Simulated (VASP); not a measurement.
A run of VASP 6.6.1:

INCAR

```
  PREC = Accurate
  ENCUT = 500
  EDIFF = 1E-6
  ISMEAR = 0
  SIGMA = 0.02
  LREAL = False
  LASPH = True
  NELM = 120
  ALGO = Normal
  ISIF = 2
  LWAVE = False
  LCHARG = False
  GGA = PE
  NBANDS = 16
  GGA_COMPAT = False
```

KPOINTS

```
Automatic mesh
0
Gamma
  8 8 8
```

POSCAR

```
ZnSe
1.0
    0.0000000000      2.8664716551      2.8664716551
    2.8664716551      0.0000000000      2.8664716551
    2.8664716551      2.8664716551      0.0000000000
Zn Se
1 1
Direct
    0.0000000000      0.0000000000      0.0000000000
    0.2500000000      0.2500000000      0.2500000000
```

Potentials or basis: VASP PAW PBE potentials, release 64 (Zn, Se).

Run with:

```sh
$ cat potpaw_PBE.64/Zn/POTCAR potpaw_PBE.64/Se/POTCAR > POTCAR
$ mpirun -np 1 vasp_std > vasp.out
```

Hardware: 1 thread of Intel Xeon 8481C (shared host).

Q: How long does it take, and how much memory?

A: Run time: 24 s on 1 thread of Intel Xeon 8481C, on a shared host, peak memory 0.18 GiB. Counts: scf iterations 13, k points 29.
